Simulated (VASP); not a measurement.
# Tc3Ge (Fm-3m) in VASP: a series of runs

Tc3Ge is run at these levels: LDA; tasks: single point.

All numbers are computed with VASP 6.6.1; they aren't measurements. Logs are shortened: lines on timing, memory, paths and dates and some standing lists are left out, and cuts for length are marked.

## Step 1: The cell of the first run

It takes space group Fm-3m (No. 225, cubic). The conventional cell has a = 6.114 Å, b = 6.114 Å, c = 6.114 Å, α = 90.00°, β = 90.00°, γ = 90.00°. Tc (site symmetry -43m) has 10 Tc at 2.65 to 3.06 Å and 4 Ge at 2.65 Å within 3.5 Å. Tc (site symmetry m-3m) has 8 Tc at 2.65 Å and 6 Ge at 3.06 Å within 3.5 Å. Within 3.5 Å of Ge (site symmetry m-3m) lie 14 Tc at 2.65 to 3.06 Å.

## Step 2: Single point, LDA

INCAR

```
PREC = Accurate
ENCUT = 500
EDIFF = 1E-6
ISMEAR = 1
SIGMA = 0.05
LREAL = False
LASPH = True
NELM = 120
ALGO = Normal
ISIF = 2
LWAVE = False
LCHARG = False
GGA = CA
NBANDS = 34
GGA_COMPAT = False
```

KPOINTS

```
regular mesh
0
Gamma
  2 2 2
```

POSCAR

```
Tc3Ge
1.0
    0.0000000000      3.0569500000      3.0569500000
    3.0569500000      0.0000000000      3.0569500000
    3.0569500000      3.0569500000      0.0000000000
Tc Ge
3 1
Direct
    0.2500000000      0.2500000000      0.2500000000
    0.7500000000      0.7500000000      0.7500000000
    0.5000000000      0.5000000000      0.5000000000
    0.0000000000      0.0000000000      0.0000000000
```

Potentials or basis: VASP PAW LDA potentials, release 64 (Tc_pv, Ge_d).

On the command line:

```bash
$ cat potpaw_LDA.64/Tc_pv/POTCAR potpaw_LDA.64/Ge_d/POTCAR > POTCAR
$ mpirun -np 1 vasp_std > vasp.out
```

OUTCAR:

```text
PREC = Accurate
   ENCUT = 500
   EDIFF = 1E-6
   ISMEAR = 1
   LREAL = False
   LASPH = True
   NELM = 120
   ISIF = 2
   GGA = CA

 ion  position               nearest neighbor table
   1  0.250  0.250  0.250-   4 2.65   4 2.65   4 2.65   3 2.65   3 2.65   3 2.65   4 2.65   3 2.65
                             2 3.06   2 3.06   2 3.06   2 3.06   2 3.06   2 3.06
   2  0.750  0.750  0.750-   3 2.65   3 2.65   3 2.65   4 2.65   4 2.65   4 2.65   4 2.65   3 2.65
                             1 3.06   1 3.06   1 3.06   1 3.06   1 3.06   1 3.06
   3  0.500  0.500  0.500-   1 2.65   1 2.65   1 2.65   2 2.65   2 2.65   2 2.65   2 2.65   1 2.65
                             4 3.06   4 3.06   4 3.06   4 3.06   4 3.06   4 3.06
   4  0.000  0.000  0.000-   2 2.65   2 2.65   2 2.65   1 2.65   1 2.65   1 2.65   2 2.65   1 2.65
                             3 3.06   3 3.06   3 3.06   3 3.06   3 3.06   3 3.06

  LATTYP: Found a face centered cubic cell.
 ALAT       =     6.1139000000

  Lattice vectors:

 A1 = (   0.0000000000,   3.0569500000,   3.0569500000)
 A2 = (   3.0569500000,   0.0000000000,   3.0569500000)
 A3 = (   3.0569500000,   3.0569500000,   0.0000000000)

Analysis of symmetry for initial positions (statically):
=====================================================================
 Subroutine PRICEL returns:
 Original cell was already a primitive cell.

 Routine SETGRP: Setting up the symmetry group for a
 face centered cubic supercell.

 Subroutine GETGRP returns: Found 48 space group operations
 (whereof 48 operations were pure point group operations)
 out of a pool of 48 trial point group operations.

The static configuration has the point symmetry O_h .

Analysis of symmetry for dynamics (positions and initial velocities):
=====================================================================
 Subroutine PRICEL returns:
 Original cell was already a primitive cell.

 Routine SETGRP: Setting up the symmetry group for a
 face centered cubic supercell.

 Subroutine GETGRP returns: Found 48 space group operations
 (whereof 48 operations were pure point group operations)
 out of a pool of 48 trial point group operations.

The dynamic configuration has the point symmetry O_h .

 Subroutine INISYM returns: Found 48 space group operations
 (whereof 48 operations are pure point group operations),
 and found     1 'primitive' translations

----------------------------------------------------------------------------------------
[... 75 lines left out ...]
   EDIFF  = 0.1E-05   stopping-criterion for ELM
   LREAL  =      F    real-space projection
   EDIFFG = 0.1E-04   stopping-criterion for IOM
   NSW    =      0    number of steps for IOM
   IBRION =     -1    ionic relax: 0-MD 1-quasi-New 2-CG
   NFREE  =      0    steps in history (QN), initial steepest desc. (CG)
   ISIF   =      2    stress and relaxation
   ISYM   =      2    0-nonsym 1-usesym 2-fastsym
   POTIM  = 0.5000    time-step for ionic-motion
   TEBEG  =    0.0;   TEEND  =   0.0 temperature during run
   PSTRESS=    0.0 pullay stress
   NELECT =      53.0000    total number of electrons
   NUPDOWN=      -1.0000    fix difference up-down
   EMIN   =  10.00;   EMAX   =-10.00  energy-range for DOS
   EFERMI =   0.00;   METHOD = LEGACY
   ISMEAR =     1;   SIGMA  =   0.05  broadening in eV -4-tet -1-fermi 0-gaus
   EFERMI_NEDOS =   21; number of points for ismear=-14 and -15
   IALGO  =     38    algorithm
   IMIX   =      4    mixing-type and parameters
     AMIX     =   0.40;   BMIX     =  1.00
     AMIX_MAG =   1.60;   BMIX_MAG =  1.00
  volume/ion in A,a.u.               =      14.28        96.39
  Fermi-wavevector in a.u.,A,eV,Ry     =   1.596621  3.017176 34.683945  2.549198
  Thomas-Fermi vector in A             =   2.694355
   LORBIT       =      0    0 simple, 1 ext, 2 COOP (PROOUT), +10 PAW based schemes
   GGA     = CA    functional components
   LHFCALC =     F    Hartree Fock is set to
   AEXX    =    0.0000 exact exchange contribution
   IVDW    =     0    specifies the selected vdW correction
   LEPSILON=     F    determine dielectric tensor
   LRPA    =     F    only Hartree local field effects (RPA)
 non-spin polarized calculation
 Methfessel and Paxton  Order N= 1 SIGMA  =   0.05
  energy-cutoff  :      500.00
  volume of cell :       57.13
 maximum number of plane-waves:      1459
 NGX is ok and might be reduce to    32

 number of electron      52.9999983 magnetization

 Free energy of the ion-electron system (eV)
  ---------------------------------------------------
  ext. energy  EPLUGINS =         0.00000000
  ---------------------------------------------------
  free energy    TOTEN  =       -39.34311553 eV

  energy without entropy =      -39.34265670  energy(sigma->0) =      -39.34296259

 E-fermi :  12.6255     XC(G=0): -13.8089

 val. band max:       12.3832472668   @ k =   0.5000   0.5000   0.0000
 cond. band min:      12.6317024491   @ k =   0.5000   0.5000   0.0000
 fundamental gap:      0.2484551823
 Fermi energy:        12.6255365495

 k-point     1 :       0.0000    0.0000    0.0000
  band No.  band energies     occupation
      1     -27.3700      2.00000
      2     -27.3700      2.00000
      3     -27.3700      2.00000
      4     -26.7012      2.00000
      5     -26.7012      2.00000
      6     -26.7012      2.00000
[... 100 lines left out ...]
     33      14.1588      0.00000
     34      17.8507      0.00000

------------------------ aborting loop because EDIFF is reached ----------------------------------------

  FORCE on cell =-STRESS in cart. coord.  units (eV):
  Direction    XX          YY          ZZ          XY          YZ          ZX
  --------------------------------------------------------------------------------------
  -------------------------------------------------------------------------------------
  Total       -2.4264359     -2.4264359     -2.4264359      0.0000000      0.0000000      0.0000000
  in kB      -68.0431483    -68.0431483    -68.0431483      0.0000000      0.0000000      0.0000000
  external PRESSURE =     -68.0431483 kB  Pullay stress =       0.0000000 kB

 VOLUME and BASIS-vectors are now :
 -----------------------------------------------------------------------------
  energy-cutoff  :      500.00
  volume of cell :       57.13
      direct lattice vectors                 reciprocal lattice vectors
     0.000000000  3.056950000  3.056950000    -0.163561720  0.163561720  0.163561720
     3.056950000  0.000000000  3.056950000     0.163561720 -0.163561720  0.163561720
     3.056950000  3.056950000  0.000000000     0.163561720  0.163561720 -0.163561720

 POSITION                                       TOTAL-FORCE (eV/Angst)
 -----------------------------------------------------------------------------------
      1.52848      1.52848      1.52848        -0.000000     -0.000000     -0.000000
      4.58542      4.58542      4.58542         0.000000      0.000000      0.000000
      3.05695      3.05695      3.05695        -0.000000      0.000000     -0.000000
      0.00000      0.00000      0.00000        -0.000000      0.000000     -0.000000
 -----------------------------------------------------------------------------------
    total drift:                                0.000000     -0.000000      0.000000

  FREE ENERGIE OF THE ION-ELECTRON SYSTEM (eV)
  ---------------------------------------------------
  free  energy   TOTEN  =       -39.3431155290 eV

  energy  without entropy=      -39.3426567046  energy(sigma->0) =      -39.34296259
```

OSZICAR:

```text
N       E                     dE             d eps       ncg     rms          rms(c)
DAV:   1     0.636503061380E+03    0.63650E+03   -0.30011E+04   270   0.305E+03
DAV:   2     0.138516757699E+02   -0.62265E+03   -0.60807E+03   204   0.681E+02
DAV:   3    -0.401353624210E+02   -0.53987E+02   -0.52120E+02   236   0.162E+02
DAV:   4    -0.418935070353E+02   -0.17581E+01   -0.17359E+01   224   0.311E+01
DAV:   5    -0.419302997154E+02   -0.36793E-01   -0.36773E-01   228   0.477E+00    0.247E+01
DAV:   6    -0.396595230437E+02    0.22708E+01   -0.69994E+00   224   0.188E+01    0.719E+00
DAV:   7    -0.395850277387E+02    0.74495E-01   -0.15075E+00   242   0.111E+01    0.494E+00
DAV:   8    -0.393724117264E+02    0.21262E+00   -0.46916E-01   208   0.756E+00    0.223E+00
DAV:   9    -0.393442499699E+02    0.28162E-01   -0.63456E-02   210   0.174E+00    0.365E-01
DAV:  10    -0.393431518728E+02    0.10981E-02   -0.52075E-03   260   0.808E-01    0.114E-01
DAV:  11    -0.393431254352E+02    0.26438E-04   -0.34415E-04   212   0.156E-01    0.406E-02
DAV:  12    -0.393431164095E+02    0.90257E-05   -0.79652E-05   242   0.114E-01    0.144E-02
DAV:  13    -0.393431155290E+02    0.88051E-06   -0.29424E-06   198   0.189E-02
   1 F= -.39343116E+02 E0= -.39342963E+02  d E =-.458824E-03
```

Wall time 11 s (1 thread of Intel Xeon 8259CL, shared host); peak memory 0.15 GiB.

What came out:

```yaml
Free_energy: -39.3431 eV
Pressure: -6.8 GPa
Band_gap_on_the_k_mesh: zero (an odd number of electrons rules out a gap without spin polarisation)
```

Levels at points of the mesh, in eV from the Fermi level:
```tsv
k point	band 24	band 25	band 26	band 27	band 28	band 29
(0.00, 0.00, 0.00)	0.22	0.22	0.22	0.33	0.33	0.34
(0.50, 0.00, 0.00)	-1.88	-1.88	-1.50	0.08	0.08	0.26
(0.50, 0.50, 0.00)	-2.38	-0.92	-0.92	-0.87	-0.24	0.01
```

Caveat: the k points lie up to 0.89 Å⁻¹ apart, too coarse for converged energies and pressures of a metal.

## Step 3: Single point, LDA

INCAR

```
PREC = Accurate ; ENCUT = 500
EDIFF = 1E-6 ; ISMEAR = 1
SIGMA = 0.05 ; LREAL = False
LASPH = True ; NELM = 120
ALGO = Normal ; ISIF = 2
LWAVE = False ; LCHARG = False
NBANDS = 34 ; GGA_COMPAT = False
```

KPOINTS

```
regular mesh
0
Gamma
  3 3 3
```

POSCAR is that of step 2.

Potentials or basis: VASP PAW LDA potentials, release 64 (Tc_pv, Ge_d).

On the command line:

```bash
$ cat potpaw_LDA.64/Tc_pv/POTCAR potpaw_LDA.64/Ge_d/POTCAR > POTCAR
$ mpirun -np 1 vasp_std > vasp.out
```

OUTCAR:

```text
PREC = Accurate
   ENCUT = 500
   EDIFF = 1E-6
   ISMEAR = 1
   LREAL = False
   LASPH = True
   NELM = 120
   ISIF = 2

 ion  position               nearest neighbor table
   1  0.250  0.250  0.250-   4 2.65   4 2.65   4 2.65   3 2.65   3 2.65   3 2.65   4 2.65   3 2.65
                             2 3.06   2 3.06   2 3.06   2 3.06   2 3.06   2 3.06
   2  0.750  0.750  0.750-   3 2.65   3 2.65   3 2.65   4 2.65   4 2.65   4 2.65   4 2.65   3 2.65
                             1 3.06   1 3.06   1 3.06   1 3.06   1 3.06   1 3.06
   3  0.500  0.500  0.500-   1 2.65   1 2.65   1 2.65   2 2.65   2 2.65   2 2.65   2 2.65   1 2.65
[... 330 lines left out ...]
  -------------------------------------------------------------------------------------
  Total       -4.3866010     -4.3866010     -4.3866010      0.0000000      0.0000000     -0.0000000
  in kB     -123.0109339   -123.0109339   -123.0109339      0.0000000      0.0000000     -0.0000000
  external PRESSURE =    -123.0109339 kB  Pullay stress =       0.0000000 kB

 VOLUME and BASIS-vectors are now :
 -----------------------------------------------------------------------------
  energy-cutoff  :      500.00
  volume of cell :       57.13
      direct lattice vectors                 reciprocal lattice vectors
     0.000000000  3.056950000  3.056950000    -0.163561720  0.163561720  0.163561720
     3.056950000  0.000000000  3.056950000     0.163561720 -0.163561720  0.163561720
     3.056950000  3.056950000  0.000000000     0.163561720  0.163561720 -0.163561720

 POSITION                                       TOTAL-FORCE (eV/Angst)
 -----------------------------------------------------------------------------------
      1.52848      1.52848      1.52848        -0.000000     -0.000000     -0.000000
      4.58542      4.58542      4.58542         0.000000      0.000000      0.000000
      3.05695      3.05695      3.05695         0.000000      0.000000      0.000000
      0.00000      0.00000      0.00000         0.000000      0.000000      0.000000
 -----------------------------------------------------------------------------------
    total drift:                                0.000000     -0.000000      0.000000

  FREE ENERGIE OF THE ION-ELECTRON SYSTEM (eV)
  ---------------------------------------------------
  free  energy   TOTEN  =       -40.4084214083 eV

  energy  without entropy=      -40.4063488902  energy(sigma->0) =      -40.40773057
```

OSZICAR:

```text
N       E                     dE             d eps       ncg     rms          rms(c)
DAV:   1     0.633683721307E+03    0.63368E+03   -0.29270E+04   364   0.310E+03
DAV:   2     0.132626830824E+02   -0.62042E+03   -0.60581E+03   280   0.713E+02
DAV:   3    -0.404428598195E+02   -0.53706E+02   -0.51989E+02   306   0.161E+02
DAV:   4    -0.425064371922E+02   -0.20636E+01   -0.20473E+01   312   0.333E+01
DAV:   5    -0.425408114006E+02   -0.34374E-01   -0.34365E-01   312   0.480E+00    0.243E+01
DAV:   6    -0.407372420600E+02    0.18036E+01   -0.66896E+00   288   0.180E+01    0.803E+00
DAV:   7    -0.411653364672E+02   -0.42809E+00   -0.54122E+00   292   0.160E+01    0.731E+00
DAV:   8    -0.404380793736E+02    0.72726E+00   -0.13254E+00   286   0.937E+00    0.239E+00
DAV:   9    -0.404134963260E+02    0.24583E-01   -0.23000E-01   312   0.382E+00    0.732E-01
DAV:  10    -0.404086357173E+02    0.48606E-02   -0.31840E-02   318   0.197E+00    0.314E-01
DAV:  11    -0.404084195022E+02    0.21622E-03   -0.10082E-03   278   0.254E-01    0.571E-02
DAV:  12    -0.404084265032E+02   -0.70010E-05   -0.73154E-05   366   0.890E-02    0.277E-02
DAV:  13    -0.404084217359E+02    0.47673E-05   -0.28261E-05   302   0.491E-02    0.927E-03
DAV:  14    -0.404084214083E+02    0.32766E-06   -0.18232E-06   186   0.150E-02
   1 F= -.40408421E+02 E0= -.40407731E+02  d E =-.207252E-02
```

stdout:

```text
POSCAR found type information on POSCAR TcGe
 POSCAR found :  2 types and       4 ions
 scaLAPACK will be used
 LDA part: xc-table for (Slater(with rela. corr.)+CA(PZ))
 , standard interpolation
 POSCAR, INCAR and KPOINTS ok, starting setup
 FFT: planning ... GRIDC
 FFT: planning ... GRID_SOFT
 FFT: planning ... GRID
 WAVECAR not read
 entering main loop
```

Wall time 14 s (1 thread of Intel Xeon 8259CL, shared host); peak memory 0.15 GiB.

Results:

```yaml
Free_energy: -40.4084 eV
Pressure: -12.3 GPa
Band_gap_on_the_k_mesh: zero (an odd number of electrons rules out a gap without spin polarisation)
```

Caveat: the k points lie up to 0.59 Å⁻¹ apart, too coarse for converged energies and pressures of a metal.

The gap in the log of VASP goes by the Fermi energy; the results here count the filled bands.